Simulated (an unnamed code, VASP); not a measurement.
**MnS in VASP and in the unnamed code**

File INCAR:

```
SYSTEM = MnS
ALGO = Normal
EDIFF = 1E-6
ENCUT = 520
GGA = PS
ISIF = 2
ISMEAR = -1
ISPIN = 2
LASPH = .TRUE.
LCHARG = .TRUE.
LELF = .TRUE.
LMAXMIX = 4
LORBIT = 11
LREAL = .FALSE.
LVHAR = .TRUE.
LWAVE = .FALSE.
MAGMOM = 4.8 -4.8 0 0
NBANDS = 31
NELM = 150
PREC = Accurate
SIGMA = 0.1
```

The input KPOINTS:

```
k-points
0
G
  10 5 10
  0 0 0
```

POSCAR

```
MnS
1.0
    3.0990400000      0.0000000000      0.0000000000
    0.0000000000      6.1980800000      0.0000000000
    0.0000000000      0.0000000000      3.0990400000
Mn S
2 2
Direct
    0.5000000000      0.2500000000      0.5000000000
    0.5000000000      0.7500000000      0.5000000000
    0.0000000000      0.0000000000      0.0000000000
    0.0000000000      0.5000000000      0.0000000000
```

Input for the unnamed code:

```yaml
crystal:
  lattice:
    - [3.09904, 0.0, 0.0]
    - [0.0, 6.19808, 0.0]
    - [0.0, 0.0, 3.09904]
  atoms:
    - { symbol: Mn, position: [0.5, 0.25, 0.5], spin: 4.8 }
    - { symbol: S, position: [0.0, 0.0, 0.0] }
    - { symbol: Mn, position: [0.5, 0.75, 0.5], spin: -4.8 }
    - { symbol: S, position: [0.0, 0.5, 0.0] }
basis:
  ecutwfc: 470.0
kpoints:
  mp_grid:
    grid: [10, 5, 10]
    shift: [0.0, 0.0, 0.0]
hamiltonian:
  xc: pbesol
magnetization:
  spin_polarized: true
scf:
  max_iter: 50
  occupations:
    method: fermi_dirac
output:
  eigenvalues: true
```

Alike in both runs: task single point; functional PBEsol; k mesh 10 × 5 × 10; collinear spin.

|  | VASP | unnamed code |
| --- | --- | --- |
| version | VASP 6.6.1 | unnamed code |
| potentials or method | VASP PAW PBE potentials, release 64 (Mn_pv, S), cutoff 520 eV | plane waves, PAW |
| occupations | fermi-dirac, width 0.1 eV | fermi-dirac |
| valence electrons in the cell | 38 | 42 |

```csv
,VASP,unnamed code,unnamed code less VASP
gap on the k mesh at the Fermi level (eV),none,none,-
net moment per atom (μB),0.00,0.00,0.000
size of the moment on the site where the two differ most (μB),3.69,3.69,-0.009
```

VASP's potentials were made for PBE, not for PBEsol. Site moments also hang on the region over which each program counts them. A gap of «none» marks a metal or a gap that the smearing closes. VASP's potentials hold 38 valence electrons a cell and the unnamed code's 42, so a difference there can come from the potentials and not from the codes.
